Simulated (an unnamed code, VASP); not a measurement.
## CdF2 in VASP and in the unnamed code

INCAR

```
SYSTEM = CdF2
ALGO = Normal ; EDIFF = 1E-6
EDIFFG = -0.005 ; ENCUT = 600
GGA = PE ; IBRION = 2
ISIF = 3 ; ISMEAR = -1
LASPH = .TRUE. ; LCHARG = .FALSE.
LREAL = .FALSE. ; LWAVE = .FALSE.
NELM = 100 ; NSW = 100
PREC = Accurate ; SIGMA = 0.05
```

KPOINTS

```
k-points
0
G
  11 11 11
  0 0 0
```

Contents of POSCAR:

```
CdF2
1.0
    0.0000000000      2.5553258337      2.5553258337
    2.5553258337      0.0000000000      2.5553258337
    2.5553258337      2.5553258337      0.0000000000
Cd F
1 2
Direct
    0.0000000000      0.0000000000      0.0000000000
    0.2500000000      0.2500000000      0.2500000000
    0.7500000000      0.7500000000      0.7500000000
```

Input for the unnamed code:

```yaml
crystal:
  lattice:
    - [0.0, 2.5553258337, 2.5553258337]
    - [2.5553258337, 0.0, 2.5553258337]
    - [2.5553258337, 2.5553258337, 0.0]
  atoms:
    - { symbol: Cd, position: [0.0, 0.0, 0.0] }
    - { symbol: F, position: [0.25, 0.25, 0.25] }
    - { symbol: F, position: [0.75, 0.75, 0.75] }
kpoints:
  mp_grid: { grid: [11, 11, 11] }
scf:
  occupations: { method: fermi_dirac, width: 0.05 }
hamiltonian:
  xc: pbe
  pseudopotentials: { kind: paw }
output:
  forces: true
  stress: true
relax:
  f_tol: 0.005
  max_steps: 80
  cell: {}
```

Alike in both runs: task relaxation of cell and atoms; functional PBE; k mesh 11 × 11 × 11; occupations fermi-dirac, width 0.05 eV; no spin polarisation.

|  | VASP | unnamed code |
| --- | --- | --- |
| version | VASP 6.6.1 | unnamed code |
| potentials or method | VASP PAW PBE potentials, release 64 (Cd, F) | PAW with the unnamed code's default frozen-core files, scalar-relativistic |
| plane-wave cutoff (eV) | 600 | 420 |
| valence electrons in the cell | 26 | 34 |

|  | VASP | unnamed code | unnamed code less VASP |
| --- | --- | --- | --- |
| relaxed volume (Å³/atom) | 13.80 | 13.72 | -0.071 |
| relaxed length of the cell vector where the two differ most in proportion (Å) | 3.883 | 3.876 | -0.0067 |

VASP's potentials hold 26 valence electrons a cell and the unnamed code's 34, so a difference there can come from the potentials and not from the codes.

Noted on VASP's run: the volume moved by over 15 %.

Run times:

|  | VASP | unnamed code |
| --- | --- | --- |
| wall time | not given | 53 s |
| run on | 1 core | 1 thread |
| processor | AMD EPYC 9R45 (Zen 5) | Intel Xeon at 2.5 GHz (Skylake/Cascade Lake) |
| launch command | `mpirun -np 1 vasp_std > vasp.out` | `dft run input.yaml --threads 1 --pin off --max-ram 4096MiB --backend cpu --events-out ev --progress --plain --runs-dir out` |

Each time is that of a single run on a host shared with other jobs, which can slow it. The unnamed code's time covers its whole relaxation, of 10 steps. The unnamed code was a development build. These times show the scale of the cost.
